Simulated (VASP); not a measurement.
# InBSe2 (P4/mmm) in VASP: notebook

InBSe2 is run at these levels: PBE; tasks: single point, relaxation of cell and atoms.

Everything below comes from runs of VASP 6.6.1. Logs are shortened: lines on timing, memory, paths and dates and some standing lists are left out, and cuts for length are marked.

### Step 1. The cell of the first run

It takes space group P4/mmm (No. 123, tetragonal). The conventional cell has a = 3.896 Å, b = 3.896 Å, c = 5.398 Å, α = 90.00°, β = 90.00°, γ = 90.00°. Within 3.6 Å of In (site symmetry 4/mmm) lie 6 Se at 2.70 to 2.75 Å. Within 3.6 Å of B (site symmetry 4/mmm) lie 6 Se at 2.70 to 2.75 Å. Se (site symmetry 4/mmm) has 2 In at 2.70 Å and 4 B at 2.75 Å within 3.6 Å. Se (site symmetry 4/mmm) has 2 B at 2.70 Å and 4 In at 2.75 Å within 3.6 Å.

### Step 2. Single point, PBE

INCAR reads:

```
SYSTEM = InBSe2
PREC = Accurate
ENCUT = 500
EDIFF = 1E-6
ISMEAR = 1
SIGMA = 0.1
LREAL = .FALSE.
LASPH = .TRUE.
NELM = 120
ALGO = Normal
ISIF = 2
LWAVE = .FALSE.
LCHARG = .FALSE.
GGA = PE
NBANDS = 22
GGA_COMPAT = .FALSE.
```

KPOINTS reads:

```
regular mesh
0
G
  12 12 10
  0 0 0
```

POSCAR reads:

```
InBSe2
1.0
    3.8955310519      0.0000000000      0.0000000000
    0.0000000000      3.8955310519      0.0000000000
    0.0000000000      0.0000000000      5.3979217667
In B Se
1 1 2
Direct
    0.0000000000      0.0000000000      0.0000000000
    0.5000000000      0.5000000000      0.5000000000
    0.0000000000      0.0000000000      0.5000000000
    0.5000000000      0.5000000000      0.0000000000
```

Potentials or basis: VASP PAW PBE potentials, release 64 (In_d, B, Se).

Run with:

```bash
cat potpaw_PBE.64/In_d/POTCAR potpaw_PBE.64/B/POTCAR potpaw_PBE.64/Se/POTCAR > POTCAR
mpirun -np 1 vasp_std > vasp.out
```

OUTCAR:

```text
SYSTEM = InBSe2
   PREC = Accurate
   ENCUT = 500
   EDIFF = 1E-6
   ISMEAR = 1
   LREAL = .FALSE.
   LASPH = .TRUE.
   NELM = 120
   ISIF = 2
   GGA = PE

 ion  position               nearest neighbor table
   1  0.000  0.000  0.000-   3 2.70   3 2.70   4 2.75   4 2.75   4 2.75   4 2.75
   2  0.500  0.500  0.500-
   3  0.000  0.000  0.500-   1 2.70   1 2.70
   4  0.500  0.500  0.000-   1 2.75   1 2.75   1 2.75   1 2.75

  LATTYP: Found a simple tetragonal cell.
 ALAT       =     3.8955310519
 C/A-ratio  =     1.3856703219

  Lattice vectors:

 A1 = (   3.8955310519,   0.0000000000,   0.0000000000)
 A2 = (   0.0000000000,   3.8955310519,   0.0000000000)
 A3 = (   0.0000000000,   0.0000000000,   5.3979217667)

Analysis of symmetry for initial positions (statically):
=====================================================================
 Subroutine PRICEL returns:
 Original cell was already a primitive cell.

 Routine SETGRP: Setting up the symmetry group for a
 simple tetragonal supercell.

 Subroutine GETGRP returns: Found 16 space group operations
 (whereof 16 operations were pure point group operations)
 out of a pool of 16 trial point group operations.

The static configuration has the point symmetry D_4h.

Analysis of symmetry for dynamics (positions and initial velocities):
=====================================================================
 Subroutine PRICEL returns:
 Original cell was already a primitive cell.

 Routine SETGRP: Setting up the symmetry group for a
 simple tetragonal supercell.

 Subroutine GETGRP returns: Found 16 space group operations
 (whereof 16 operations were pure point group operations)
 out of a pool of 16 trial point group operations.

The dynamic configuration has the point symmetry D_4h.

 Subroutine INISYM returns: Found 16 space group operations
 (whereof 16 operations are pure point group operations),
 and found     1 'primitive' translations

----------------------------------------------------------------------------------------

                                     Primitive cell

  volume of cell :      81.9143

  direct lattice vectors                    reciprocal lattice vectors
     3.895531052  0.000000000  0.000000000     0.256704410  0.000000000  0.000000000
     0.000000000  3.895531052  0.000000000     0.000000000  0.256704410  0.000000000
     0.000000000  0.000000000  5.397921767     0.000000000  0.000000000  0.185256483

  length of vectors
     3.895531052  3.895531052  5.397921767     0.256704410  0.256704410  0.185256483

  position of ions in fractional coordinates (direct lattice)
     0.000000000  0.000000000  0.000000000
     0.500000000  0.500000000  0.500000000
     0.000000000  0.000000000  0.500000000
     0.500000000  0.500000000  0.000000000

  ion indices of the primitive-cell ions
   primitive index   ion index
                 1           1
                 2           2
                 3           3
                 4           4

----------------------------------------------------------------------------------------

 KPOINTS: regular mesh

Automatic generation of k-mesh.
 Grid dimensions read from file:
 generate k-points for:   12   12   10

 Generating k-lattice:

  Cartesian coordinates                     Fractional coordinates (reciprocal lattice)
     0.021392034  0.000000000  0.000000000     0.083333333  0.000000000  0.000000000
     0.000000000  0.021392034  0.000000000     0.000000000  0.083333333  0.000000000
     0.000000000  0.000000000  0.018525648     0.000000000  0.000000000  0.100000000

  Length of vectors
     0.021392034  0.021392034  0.018525648

  Shift w.r.t. Gamma in fractional coordinates (k-lattice)
     0.000000000  0.000000000  0.000000000

 Subroutine IBZKPT returns following result:
 ===========================================

 Found    168 irreducible k-points:

 Following reciprocal coordinates:
            Coordinates               Weight
  0.000000  0.000000  0.000000      1.000000
  0.083333  0.000000  0.000000      4.000000
  0.166667  0.000000  0.000000      4.000000
  0.250000  0.000000  0.000000      4.000000
  0.333333  0.000000  0.000000      4.000000
  0.416667  0.000000  0.000000      4.000000
[... 16 lines left out ...]
  0.333333  0.333333  0.000000      4.000000
  0.416667  0.333333  0.000000      8.000000
 [... further k-points ...]
   k-points           NKPTS =    168   k-points in BZ     NKDIM =    168   number of bands    NBANDS=     22
   number of dos      NEDOS =    301   number of ions     NIONS =      4
   total plane-waves  NPLWV =  31360
   dimension x,y,z NGX =    28 NGY =   28 NGZ =   40
   dimension x,y,z NGXF=    56 NGYF=   56 NGZF=   80
   ions per type =               1   1   2
   NGX,Y,Z   is equivalent  to a cutoff of  11.95, 11.95, 12.32 a.u.
   NGXF,Y,Z  is equivalent  to a cutoff of  23.90, 23.90, 24.64 a.u.
 SYSTEM =  InBSe2
   PREC   = accura    normal or accurate (medium, high low for compatibility)
   ISTART =      0    job   : 0-new  1-cont  2-samecut
   ICHARG =      2    charge: 1-file 2-atom 10-const
   ISPIN  =      1    spin polarized calculation?
   LNONCOLLINEAR =      F non collinear calculations
   LSORBIT =      F    spin-orbit coupling
   LASPH  =      T    aspherical Exc in radial PAW
   ENCUT  =  500.0 eV  36.75 Ry    6.06 a.u.   7.10  7.10  9.84*2*pi/ulx,y,z
   NELM   =    120;   NELMIN=  2; NELMDL= -5     # of ELM steps
   EDIFF  = 0.1E-05   stopping-criterion for ELM
   LREAL  =      F    real-space projection
   EDIFFG = 0.1E-04   stopping-criterion for IOM
   NSW    =      0    number of steps for IOM
   IBRION =     -1    ionic relax: 0-MD 1-quasi-New 2-CG
   NFREE  =      0    steps in history (QN), initial steepest desc. (CG)
   ISIF   =      2    stress and relaxation
   ISYM   =      2    0-nonsym 1-usesym 2-fastsym
   POTIM  = 0.5000    time-step for ionic-motion
   TEBEG  =    0.0;   TEEND  =   0.0 temperature during run
   PSTRESS=    0.0 pullay stress
   NELECT =      28.0000    total number of electrons
   NUPDOWN=      -1.0000    fix difference up-down
   EMIN   =  10.00;   EMAX   =-10.00  energy-range for DOS
   EFERMI =   0.00;   METHOD = LEGACY
   ISMEAR =     1;   SIGMA  =   0.10  broadening in eV -4-tet -1-fermi 0-gaus
   EFERMI_NEDOS =   21; number of points for ismear=-14 and -15
   IALGO  =     38    algorithm
   IMIX   =      4    mixing-type and parameters
     AMIX     =   0.40;   BMIX     =  1.00
     AMIX_MAG =   1.60;   BMIX_MAG =  1.00
  volume/ion in A,a.u.               =      20.48       138.20
  Fermi-wavevector in a.u.,A,eV,Ry     =   1.144654  2.163082 17.826797  1.310233
  Thomas-Fermi vector in A             =   2.281345
   LORBIT       =      0    0 simple, 1 ext, 2 COOP (PROOUT), +10 PAW based schemes
   GGA     = PE    functional components
   LHFCALC =     F    Hartree Fock is set to
   AEXX    =    0.0000 exact exchange contribution
   IVDW    =     0    specifies the selected vdW correction
   LEPSILON=     F    determine dielectric tensor
   LRPA    =     F    only Hartree local field effects (RPA)
 non-spin polarized calculation
 Methfessel and Paxton  Order N= 1 SIGMA  =   0.10
  energy-cutoff  :      500.00
  volume of cell :       81.91
 maximum number of plane-waves:      2094
   NGX = 15   NGY = 15   NGZ = 19

 number of electron      28.0000003 magnetization

 Free energy of the ion-electron system (eV)
  ---------------------------------------------------
  ext. energy  EPLUGINS =         0.00000000
  ---------------------------------------------------
  free energy    TOTEN  =       -13.97058262 eV

  energy without entropy =      -13.97004638  energy(sigma->0) =      -13.97040387

 E-fermi :   5.3735     XC(G=0): -10.0604

 val. band max:        5.3733852310   @ k =   0.5000   0.0833   0.2000
 cond. band min:       5.3758656487   @ k =   0.5000   0.0833   0.3000
 fundamental gap:      0.0024804177
 Fermi energy:         5.3735060101

 k-point     1 :       0.0000    0.0000    0.0000
  band No.  band energies     occupation
      1      -9.9952      2.00000
      2      -9.5647      2.00000
      3      -9.5332      2.00000
      4      -9.4482      2.00000
      5      -9.4482      2.00000
      6      -9.2325      2.00000
[... 14 lines left out ...]
     21      12.7844      0.00000
     22      13.0204      0.00000

 k-point     2 :       0.0833    0.0000    0.0000
  band No.  band energies     occupation
      1      -9.9808      2.00000
      2      -9.5604      2.00000
      3      -9.5394      2.00000
      4      -9.4509      2.00000
      5      -9.4480      2.00000
      6      -9.1939      2.00000
[... 14 lines left out ...]
     21      12.8413      0.00000
     22      13.0251      0.00000

 k-point     3 :       0.1667    0.0000    0.0000
  band No.  band energies     occupation
      1      -9.9436      2.00000
      2      -9.5562      2.00000
      3      -9.5489      2.00000
      4      -9.4583      2.00000
      5      -9.4473      2.00000
      6      -9.0766      2.00000
[... 14 lines left out ...]
     21      12.2865      0.00000
     22      12.6427      0.00000

 k-point     4 :       0.2500    0.0000    0.0000
  band No.  band energies     occupation
      1      -9.8977      2.00000
      2      -9.5790      2.00000
      3      -9.5330      2.00000
      4      -9.4683      2.00000
      5      -9.4464      2.00000
      6      -8.8818      2.00000
[... 14 lines left out ...]
     21      11.9375      0.00000
     22      12.4541      0.00000

 k-point     5 :       0.3333    0.0000    0.0000
  band No.  band energies     occupation
      1      -9.8567      2.00000
      2      -9.6016      2.00000
      3      -9.5170      2.00000
      4      -9.4783      2.00000
      5      -9.4455      2.00000
      6      -8.6250      2.00000
[... 417 lines left out ...]
 k-point    22 :       0.5000    0.2500    0.0000
  band No.  band energies     occupation
      1      -9.9410      2.00000
      2      -9.7911      2.00000
      3      -9.4822      2.00000
      4      -9.4605      2.00000
      5      -9.4590      2.00000
      6      -7.5657      2.00000
[... 14 lines left out ...]
     21      11.4600      0.00000
     22      13.0750      0.00000

 k-point    23 :       0.3333    0.3333    0.0000
  band No.  band energies     occupation
      1      -9.9784      2.00000
      2      -9.7881      2.00000
      3      -9.4725      2.00000
      4      -9.4692      2.00000
      5      -9.4578      2.00000
      6      -7.7510      2.00000
[... 14 lines left out ...]
     21      11.7254      0.00000
     22      13.1707      0.00000

 k-point    24 :       0.4167    0.3333    0.0000
  band No.  band energies     occupation
      1     -10.0338      2.00000
      2      -9.7806      2.00000
      3      -9.4771      2.00000
      4      -9.4690      2.00000
      5      -9.4431      2.00000
      6      -7.4564      2.00000
[... 14 lines left out ...]
     21      12.5477      0.00000
     22      13.7238      0.00000

 [... further k-points ...]

------------------------ aborting loop because EDIFF is reached ----------------------------------------

  FORCE on cell =-STRESS in cart. coord.  units (eV):
  Direction    XX          YY          ZZ          XY          YZ          ZX
  --------------------------------------------------------------------------------------
  -------------------------------------------------------------------------------------
  Total        0.0110239      0.0110239     -0.0040316      0.0000000      0.0000000      0.0000000
  in kB        0.2156189      0.2156189     -0.0788545      0.0000000      0.0000000      0.0000000
  external PRESSURE =       0.1174611 kB  Pullay stress =       0.0000000 kB

 VOLUME and BASIS-vectors are now :
 -----------------------------------------------------------------------------
  energy-cutoff  :      500.00
  volume of cell :       81.91
      direct lattice vectors                 reciprocal lattice vectors
     3.895531052  0.000000000  0.000000000     0.256704410  0.000000000  0.000000000
     0.000000000  3.895531052  0.000000000     0.000000000  0.256704410  0.000000000
     0.000000000  0.000000000  5.397921767     0.000000000  0.000000000  0.185256483

 POSITION                                       TOTAL-FORCE (eV/Angst)
 -----------------------------------------------------------------------------------
      0.00000      0.00000      0.00000         0.000000      0.000000      0.000000
      1.94777      1.94777      2.69896         0.000000      0.000000      0.000000
      0.00000      0.00000      2.69896         0.000000      0.000000      0.000000
      1.94777      1.94777      0.00000         0.000000      0.000000      0.000000
 -----------------------------------------------------------------------------------
    total drift:                               -0.000000      0.000000     -0.000000

  FREE ENERGIE OF THE ION-ELECTRON SYSTEM (eV)
  ---------------------------------------------------
  free  energy   TOTEN  =       -13.9705826217 eV

  energy  without entropy=      -13.9700463753  energy(sigma->0) =      -13.97040387
```

It took 2.8 min on 1 thread of Intel Xeon 8481C, shared host; peak memory 0.4 GiB.

What came out:

| Property | Result |
| --- | --- |
| Free energy | -13.9706 eV |
| Pressure | 0.0 GPa |
| Band gap on the k mesh | zero (bands 14 and 15 overlap by 4.18 eV) |

Caveat: spin-orbit coupling is left out, which moves the levels of the heavy elements.

### Step 3. Relaxation of cell and atoms, PBE

INCAR reads:

```
ALGO     = Normal         # electronic algorithm
EDIFF    = 1E-6           # SCF threshold, eV
EDIFFG   = -0.01          # ionic threshold
ENCUT    = 600            # plane-wave cutoff, eV
GGA      = PE             # functional
IBRION   = 2              # ionic algorithm
ISIF     = 3              # what is computed and relaxed
ISMEAR   = 0              # smearing method
LASPH    = True           # aspherical terms in the spheres
LCHARG   = False          # write CHGCAR
LREAL    = False          # projectors in reciprocal space
LWAVE    = False          # write WAVECAR
NELM     = 60             # most SCF steps
NSW      = 100            # ionic steps
PREC     = Accurate       # precision mode
SIGMA    = 0.1            # smearing width, eV
```

KPOINTS reads:

```
k-points
0
Gamma
  12 12 10
```

POSCAR reads:

```
InBSe2
1.0
    3.9066944085      0.0000000000      0.0000000000
    0.0000000000      3.9066944085      0.0000000000
    0.0000000000      0.0000000000      5.3680847739
In B Se
1 1 2
Direct
    0.0000000000      0.0000000000      0.0000000000
    0.5000000000      0.5000000000      0.5000000000
    0.0000000000      0.0000000000      0.5000000000
    0.5000000000      0.5000000000      0.0000000000
```

Potentials or basis: VASP PAW PBE potentials, release 64 (In_d, B, Se).

Run with:

```bash
cat potpaw_PBE.64/In_d/POTCAR potpaw_PBE.64/B/POTCAR potpaw_PBE.64/Se/POTCAR > POTCAR
mpirun -np 1 vasp_std > vasp.out
```

It took 3.6 min on 1 thread of Intel Xeon 6975P-C (Granite Rapids), shared host; peak memory 0.48 GiB.

The run converged. Its results:

```yaml
Free_energy: -13.9747 eV
Relaxed_volume: 20.50 Å³/atom
Relaxed_cell: a = 3.899 Å, b = 3.899 Å, c = 5.395 Å, α = 90.00°, β = 90.00°, γ = 90.00°
Space_group_after_relaxing_to_0.1_Å: P4/mmm (No. 123)
Energy_gained_by_relaxing: 0.1 meV/atom
Ionic_steps: 4
Pressure_after_relaxing: 0.0 GPa
Band_gap_on_the_k_mesh: zero (bands 14 and 15 overlap by 4.16 eV)
```

Stress tensor (GPa, compression positive):
```
-0.06  0.00  0.00
 0.00 -0.06  0.00
 0.00  0.00  0.03
```

Step by step:
```csv
step,energy change (eV),largest force (eV/Å),pressure (GPa),volume (Å³)
1,0.0000,0.0000,0.07,81.93
2,-0.0002,0.0000,-0.03,82.04
3,-0.0003,0.0000,-0.13,82.16
4,-0.0005,0.0000,-0.03,82.02
```

Final structure:
```
In B Se
1.0
     3.89923    0.00000    0.00000
     0.00000    3.89923    0.00000
     0.00000    0.00000    5.39464
In B Se
1 1 2
Cartesian
  0.0000 0.0000 0.0000
  1.9496 1.9496 2.6973
  0.0000 0.0000 2.6973
  1.9496 1.9496 0.0000
```

Levels at points of the mesh, in eV from the Fermi level:
```tsv
k point	band 10	band 11	band 12	band 13	band 14	band 15	band 16	band 17	band 18
(0.00, 0.00, 0.00)	-3.66	-3.66	-2.06	-1.85	-1.58	-1.58	3.87	4.14	4.14
(0.50, 0.00, 0.00)	-4.19	-3.92	-1.85	-1.37	0.07	0.78	1.61	3.15	3.22
(0.50, 0.50, 0.00)	-4.56	-3.72	-3.58	-3.31	-3.31	-3.31	4.04	4.04	5.13
(0.00, 0.00, 0.50)	-3.11	-3.11	-2.35	-2.35	-0.90	0.02	3.11	4.19	4.19
(0.50, 0.00, 0.50)	-1.68	-1.37	-1.25	-1.11	0.86	0.93	1.09	1.32	1.91
(0.50, 0.50, 0.50)	-5.35	-5.35	-4.33	-4.33	0.09	1.48	1.60	4.22	5.35
```

Caveat: spin-orbit coupling is left out, which moves the levels of the heavy elements.
